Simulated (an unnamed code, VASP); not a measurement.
Two plane-wave programs on GaN

The input INCAR:

```
SYSTEM = GaN
ALGO = Normal ; EDIFF = 1E-7
EDIFFG = -0.002 ; ENCUT = 520
GGA_COMPAT = .False. ; IBRION = 2
ISIF = 2 ; ISMEAR = 0
LASPH = .True. ; LCHARG = .False.
LREAL = .False. ; LWAVE = .False.
NELM = 120 ; NELMIN = 4
NSW = 50 ; PREC = Accurate
SIGMA = 0.01
```

Contents of KPOINTS:

```
k-points
0
Gamma
  8 8 4
  0 0 0
```

POSCAR

```
GaN
1.0
    3.1518145673      0.0000000000      0.0000000000
   -1.5759072837      2.7295514833      0.0000000000
    0.0000000000      0.0000000000      5.1640897249
Ga N
2 2
Direct
    0.3333333333      0.6666666667     -0.0007042255
    0.6666666667      0.3333333333      0.4992957745
    0.3333333333      0.6666666667      0.3757042255
    0.6666666667      0.3333333333      0.8757042255
```

Input for the unnamed code:

```yaml
crystal:
  lattice:
    - [3.15181456733, 0.0, 0.0]
    - [-1.57590728366, 2.72955148333, 0.0]
    - [0.0, 0.0, 5.16408972487]
  atoms:
    - { symbol: Ga, position: [0.333333333333, 0.666666666667, -0.000704225452] }
    - { symbol: Ga, position: [0.666666666667, 0.333333333333, 0.499295774548] }
    - { symbol: "N", position: [0.333333333333, 0.666666666667, 0.375704225452] }
    - { symbol: "N", position: [0.666666666667, 0.333333333333, 0.875704225452] }
kpoints:
  mp_grid: { grid: [8, 8, 4] }
scf:
  occupations: { method: fixed }
  convergence: { dr2_threshold: 1.0e-10 }
hamiltonian:
  xc: lda
  pseudopotentials: { kind: paw }
output:
  forces: true
  stress: true
  eigenstates:
    kpoints:
      - [0.0, 0.0, 0.0]
      - [0.0, 0.0, -0.5]
      - [-0.5, 0.0, 0.0]
      - [-0.5, 0.5, 0.0]
      - [0.0, -0.5, 0.0]
      - [-0.5, 0.0, -0.5]
      - [-0.5, 0.5, -0.5]
      - [0.0, -0.5, -0.5]
relax:
  f_tol: 0.002
  max_steps: 30
```

Change from the starting cell: z stretched by +0.5 %, x and y held, PAW files.

Alike in both runs: task relaxation of the atoms; functional LDA; k mesh 8 × 8 × 4; no spin polarisation.

```csv
,VASP,unnamed code
version,VASP 6.6.1,unnamed code
potentials or method,"VASP PAW LDA potentials, release 64 (Ga_d, N)","PAW with the unnamed code's default frozen-core files, scalar-relativistic"
plane-wave cutoff (eV),520,420
occupations,"gaussian, width 0.01 eV",fixed
valence electrons in the cell,36,36
```

```tsv
	VASP	unnamed code	unnamed code less VASP
gap on the k mesh at the Fermi level, each at its own relaxed structure (eV)	2.09	2.08	-0.016
```

LDA's correlation is that of Perdew and Zunger in VASP and of Perdew and Wang (1992) in the unnamed code.

Time and hardware:

|  | unnamed code | VASP |
| --- | --- | --- |
| wall time | 4.8 s | not given |
| run on | 2 threads | 1 core |
| processor | Arm Neoverse V1 | virtual AMD Turin |
| launch command | `dft run input.yaml --threads 2 --pin off --max-ram 6144MiB --backend cpu --events-out ev --progress --plain --runs-dir out` | `mpirun -np 1 vasp_std > vasp.out` |

Each time is that of a single run on a host shared with other jobs, which can slow it. The unnamed code's time covers its whole relaxation, of 3 steps. The unnamed code was a development build. These times show the scale of the cost.
